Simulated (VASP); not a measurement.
# Cu (Fm-3m) in VASP: single point with r2SCAN+rVV10

Aim: the single point of Cu with r2SCAN+rVV10.

All numbers are computed with VASP 6.6.1; they aren't measurements. Logs are shortened: lines on timing, memory, paths and dates and some standing lists are left out, and cuts for length are marked.

### 1 The cell of the first run

It takes space group Fm-3m (No. 225, cubic). Conventional cell: a = 3.564 Å, b = 3.564 Å, c = 3.564 Å, α = 90.00°, β = 90.00°, γ = 90.00°. Cu (site symmetry m-3m) has 12 Cu at 2.52 Å within 3.3 Å.

### 2 Single point, r2SCAN+rVV10

File POSCAR:

```
Cu
1.0
    0.0000000000      1.7817979471      1.7817979471
    1.7817979471      0.0000000000      1.7817979471
    1.7817979471      1.7817979471      0.0000000000
Cu
1
Direct
    0.0000000000      0.0000000000      0.0000000000
```

File INCAR.step1:

```
SYSTEM = Cu
  ALGO = Normal
  EDIFF = 1E-5
  ENCUT = 660
  GGA = PE
  GGA_COMPAT = .False.
  ISMEAR = 0
  LASPH = .True.
  LCHARG = .False.
  LREAL = .False.
  LWAVE = .True.
  NBANDS = 12
  NELM = 120
  PREC = Accurate
  SIGMA = 0.1
```

File INCAR.step2:

```
SYSTEM = Cu
  ALGO = Normal
  BPARAM = 11.95
  CPARAM = 0.0093
  EDIFF = 1E-6
  ENCUT = 660
  GGA_COMPAT = .False.
  ISIF = 2
  ISMEAR = 0
  ISTART = 1
  IVDW_NL = 2
  LASPH = .True.
  LCHARG = .False.
  LMIXTAU = .True.
  LREAL = .False.
  LUSE_VDW = .True.
  LWAVE = .False.
  METAGGA = R2SCAN
  NBANDS = 12
  NELM = 120
  PREC = Accurate
  SIGMA = 0.1
```

File KPOINTS:

```
k-points
0
Gamma
  20 20 20
  0 0 0
```

Potentials or basis: VASP PAW PBE potentials, release 64 (Cu).

Run with:

```bash
$ cat potpaw_PBE.64/Cu/POTCAR > POTCAR
$ cp INCAR.step1 INCAR
$ mpirun -np 1 vasp_std > vasp.out
$ cp INCAR.step2 INCAR
$ mpirun -np 1 vasp_std > vasp.out
```

OUTCAR:

```text
SYSTEM = Cu
   BPARAM = 11.95
   EDIFF = 1E-6
   ENCUT = 660
   ISIF = 2
   ISMEAR = 0
   ISTART = 1
   IVDW_NL = 2
   LASPH = .True.
   LREAL = .False.
   METAGGA = R2SCAN
   NELM = 120
   PREC = Accurate

 ion  position               nearest neighbor table
   1  0.000  0.000  0.000-

  LATTYP: Found a face centered cubic cell.
 ALAT       =     3.5635958942

  Lattice vectors:

 A1 = (   0.0000000000,   1.7817979471,   1.7817979471)
 A2 = (   1.7817979471,   0.0000000000,   1.7817979471)
 A3 = (   1.7817979471,   1.7817979471,   0.0000000000)

Analysis of symmetry for initial positions (statically):
=====================================================================
 Subroutine PRICEL returns:
 Original cell was already a primitive cell.

 Routine SETGRP: Setting up the symmetry group for a
 face centered cubic supercell.

 Subroutine GETGRP returns: Found 48 space group operations
 (whereof 48 operations were pure point group operations)
 out of a pool of 48 trial point group operations.

The static configuration has the point symmetry O_h .

Analysis of symmetry for dynamics (positions and initial velocities):
=====================================================================
 Subroutine PRICEL returns:
 Original cell was already a primitive cell.

 Routine SETGRP: Setting up the symmetry group for a
 face centered cubic supercell.

 Subroutine GETGRP returns: Found 48 space group operations
 (whereof 48 operations were pure point group operations)
 out of a pool of 48 trial point group operations.

The dynamic configuration has the point symmetry O_h .

 Subroutine INISYM returns: Found 48 space group operations
 (whereof 48 operations are pure point group operations),
 and found     1 'primitive' translations

----------------------------------------------------------------------------------------

                                     Primitive cell

  volume of cell :      11.3137

  direct lattice vectors                    reciprocal lattice vectors
     0.000000000  1.781797947  1.781797947    -0.280615432  0.280615432  0.280615432
     1.781797947  0.000000000  1.781797947     0.280615432 -0.280615432  0.280615432
     1.781797947  1.781797947  0.000000000     0.280615432  0.280615432 -0.280615432

  length of vectors
     2.519842822  2.519842822  2.519842822     0.486040185  0.486040185  0.486040185

  position of ions in fractional coordinates (direct lattice)
     0.000000000  0.000000000  0.000000000

  ion indices of the primitive-cell ions
   primitive index   ion index
                 1           1

----------------------------------------------------------------------------------------

 KPOINTS: k-points

Automatic generation of k-mesh.
 Grid dimensions read from file:
 generate k-points for:   20   20   20

 Generating k-lattice:

  Cartesian coordinates                     Fractional coordinates (reciprocal lattice)
    -0.014030772  0.014030772  0.014030772     0.050000000  0.000000000  0.000000000
     0.014030772 -0.014030772  0.014030772     0.000000000  0.050000000  0.000000000
     0.014030772  0.014030772 -0.014030772     0.000000000  0.000000000  0.050000000

  Length of vectors
     0.024302009  0.024302009  0.024302009

  Shift w.r.t. Gamma in fractional coordinates (k-lattice)
     0.000000000  0.000000000  0.000000000

 Subroutine IBZKPT returns following result:
 ===========================================

 Found    256 irreducible k-points:

 Following reciprocal coordinates:
            Coordinates               Weight
  0.000000  0.000000  0.000000      1.000000
  0.050000  0.000000  0.000000      8.000000
  0.100000  0.000000  0.000000      8.000000
  0.150000  0.000000  0.000000      8.000000
  0.200000  0.000000  0.000000      8.000000
  0.250000  0.000000  0.000000      8.000000
[... 16 lines left out ...]
 -0.400000  0.050000  0.000000     24.000000
 -0.350000  0.050000  0.000000     24.000000
 [... further k-points ...]
   k-points           NKPTS =    256   k-points in BZ     NKDIM =    256   number of bands    NBANDS=     12
   number of dos      NEDOS =    301   number of ions     NIONS =      1
   total plane-waves  NPLWV =  13824
   dimension x,y,z NGX =    24 NGY =   24 NGZ =   24
   dimension x,y,z NGXF=    48 NGYF=   48 NGZF=   48
   ions per type =               1
   NGX,Y,Z   is equivalent  to a cutoff of  15.83, 15.83, 15.83 a.u.
   NGXF,Y,Z  is equivalent  to a cutoff of  31.67, 31.67, 31.67 a.u.
 SYSTEM =  Cu
   PREC   = accura    normal or accurate (medium, high low for compatibility)
   ISTART =      1    job   : 0-new  1-cont  2-samecut
   ICHARG =      0    charge: 1-file 2-atom 10-const
   ISPIN  =      1    spin polarized calculation?
   LNONCOLLINEAR =      F non collinear calculations
   LSORBIT =      F    spin-orbit coupling
   LASPH  =      T    aspherical Exc in radial PAW
   ENCUT  =  660.0 eV  48.51 Ry    6.96 a.u.   5.28  5.28  5.28*2*pi/ulx,y,z
   NELM   =    120;   NELMIN=  2; NELMDL=  0     # of ELM steps
   EDIFF  = 0.1E-05   stopping-criterion for ELM
   LREAL  =      F    real-space projection
   EDIFFG = 0.1E-04   stopping-criterion for IOM
   NSW    =      0    number of steps for IOM
   IBRION =     -1    ionic relax: 0-MD 1-quasi-New 2-CG
   NFREE  =      0    steps in history (QN), initial steepest desc. (CG)
   ISIF   =      2    stress and relaxation
   ISYM   =      2    0-nonsym 1-usesym 2-fastsym
   POTIM  = 0.5000    time-step for ionic-motion
   TEBEG  =    0.0;   TEEND  =   0.0 temperature during run
   PSTRESS=    0.0 pullay stress
   NELECT =      11.0000    total number of electrons
   NUPDOWN=      -1.0000    fix difference up-down
   EMIN   =  10.00;   EMAX   =-10.00  energy-range for DOS
   EFERMI =   0.00;   METHOD = LEGACY
   ISMEAR =     0;   SIGMA  =   0.10  broadening in eV -4-tet -1-fermi 0-gaus
   EFERMI_NEDOS =   21; number of points for ismear=-14 and -15
   IALGO  =     38    algorithm
   IMIX   =      4    mixing-type and parameters
     AMIX     =   0.40;   BMIX     =  1.00
     AMIX_MAG =   1.60;   BMIX_MAG =  1.00
  volume/ion in A,a.u.               =      11.31        76.35
  Fermi-wavevector in a.u.,A,eV,Ry     =   1.621825  3.064804 35.787618  2.630316
  Thomas-Fermi vector in A             =   2.715538
   LORBIT       =      0    0 simple, 1 ext, 2 COOP (PROOUT), +10 PAW based schemes
   METAGGA = R2SCAN    functional components
   LHFCALC =     F    Hartree Fock is set to
   AEXX    =    0.0000 exact exchange contribution
   IVDW_NL    =     2    kernel type
   BPARAM     =11.9500
   IVDW    =     0    specifies the selected vdW correction
   LEPSILON=     F    determine dielectric tensor
   LRPA    =     F    only Hartree local field effects (RPA)
 non-spin polarized calculation
 Gauss-broadening in eV      SIGMA  =   0.10
  energy-cutoff  :      660.00
  volume of cell :       11.31
 maximum number of plane-waves:       448
 NGX is ok and might be reduce to    24

 number of electron      11.0000001 magnetization

 Free energy of the ion-electron system (eV)
  ---------------------------------------------------
  ext. energy  EPLUGINS =         0.00000000
  ---------------------------------------------------
  free energy    TOTEN  =       -10.53911515 eV

  energy without entropy =      -10.53793483  energy(sigma->0) =      -10.53852499

 E-fermi :   7.8860     XC(G=0): -14.0640

 val. band max:        7.8424310306   @ k =   0.4500   0.3000   0.0000
 cond. band min:       7.8873497387   @ k =   0.5000   0.2500   0.1000
 fundamental gap:      0.0449187081
 Fermi energy:         7.8859758504

 k-point     1 :       0.0000    0.0000    0.0000
  band No.  band energies     occupation
      1      -2.1090      2.00000
      2       4.6522      2.00000
      3       4.6522      2.00000
      4       4.6522      2.00000
      5       5.5261      2.00000
      6       5.5261      2.00000
      7      31.6469      0.00000
      8      35.0246      0.00000
      9      35.0246      0.00000
     10      35.0246      0.00000
     11      37.4512      0.00000
     12      37.4512      0.00000

 k-point     2 :       0.0500    0.0000    0.0000
  band No.  band energies     occupation
      1      -2.0112      2.00000
      2       4.6302      2.00000
      3       4.6711      2.00000
      4       4.6711      2.00000
      5       5.5183      2.00000
      6       5.5183      2.00000
      7      31.1951      0.00000
      8      33.6124      0.00000
      9      34.6804      0.00000
     10      34.6804      0.00000
     11      37.9287      0.00000
     12      37.9287      0.00000

 k-point     3 :       0.1000    0.0000    0.0000
  band No.  band energies     occupation
      1      -1.7207      2.00000
      2       4.5694      2.00000
      3       4.7217      2.00000
      4       4.7217      2.00000
      5       5.5011      2.00000
      6       5.5011      2.00000
      7      29.2690      0.00000
      8      32.6849      0.00000
      9      34.0356      0.00000
     10      34.0356      0.00000
     11      38.9329      0.00000
     12      38.9329      0.00000
[... 286 lines left out ...]
 k-point    23 :      -0.4000    0.0500    0.0000
  band No.  band energies     occupation
      1       2.3157      2.00000
      2       4.6107      2.00000
      3       4.6620      2.00000
      4       5.3937      2.00000
      5       6.0188      2.00000
      6       6.5097      2.00000
      7      13.8482      0.00000
      8      29.0690      0.00000
      9      31.1537      0.00000
     10      32.1366      0.00000
     11      34.9496      0.00000
     12      36.4385      0.00000

 k-point    24 :      -0.3500    0.0500    0.0000
  band No.  band energies     occupation
      1       1.9510      2.00000
      2       4.6671      2.00000
      3       4.7108      2.00000
      4       4.8349      2.00000
      5       5.8781      2.00000
      6       6.1841      2.00000
      7      15.7962      0.00000
      8      29.0392      0.00000
      9      31.5339      0.00000
     10      32.9217      0.00000
     11      35.0187      0.00000
     12      36.9241      0.00000

 [... further k-points ...]

------------------------ aborting loop because EDIFF is reached ----------------------------------------

  FORCE on cell =-STRESS in cart. coord.  units (eV):
  Direction    XX          YY          ZZ          XY          YZ          ZX
  --------------------------------------------------------------------------------------
  -------------------------------------------------------------------------------------
  Total        0.0352339      0.0352339      0.0352339     -0.0000000     -0.0000000      0.0000000
  in kB        4.9895990      4.9895990      4.9895990     -0.0000000     -0.0000000      0.0000000
  external PRESSURE =       4.9895990 kB  Pullay stress =       0.0000000 kB

 VOLUME and BASIS-vectors are now :
 -----------------------------------------------------------------------------
  energy-cutoff  :      660.00
  volume of cell :       11.31
      direct lattice vectors                 reciprocal lattice vectors
     0.000000000  1.781797947  1.781797947    -0.280615432  0.280615432  0.280615432
     1.781797947  0.000000000  1.781797947     0.280615432 -0.280615432  0.280615432
     1.781797947  1.781797947  0.000000000     0.280615432  0.280615432 -0.280615432

 POSITION                                       TOTAL-FORCE (eV/Angst)
 -----------------------------------------------------------------------------------
      0.00000      0.00000      0.00000         0.000000      0.000000      0.000000
 -----------------------------------------------------------------------------------
    total drift:                               -0.000000      0.000000      0.000000

  FREE ENERGIE OF THE ION-ELECTRON SYSTEM (eV)
  ---------------------------------------------------
  free  energy   TOTEN  =       -10.5391151517 eV

  energy  without entropy=      -10.5379348328  energy(sigma->0) =      -10.53852499
```

It took 3.1 min on 1 thread of Intel Xeon 8481C, shared host; peak memory 0.25 GiB.

Results:

- Free energy: -10.5391 eV
- Pressure: 0.5 GPa
- Band gap on the k mesh: zero (an odd number of electrons rules out a gap without spin polarisation)

Levels at points of the mesh, in eV from the Fermi level:
```tsv
k point	band 4	band 5	band 6	band 7	band 8	band 9
(0.00, 0.00, 0.00)	-3.23	-2.36	-2.36	23.76	27.14	27.14
(0.50, 0.00, 0.00)	-1.73	-1.73	-1.16	4.23	22.24	23.87
(0.50, 0.50, 0.00)	-1.57	-1.57	1.57	7.77	14.13	14.13
```

Caveat: the PAW data sets were made with another functional, which shifts forces and pressure a little.

The gap in the log of VASP goes by the Fermi energy; the results here count the filled bands.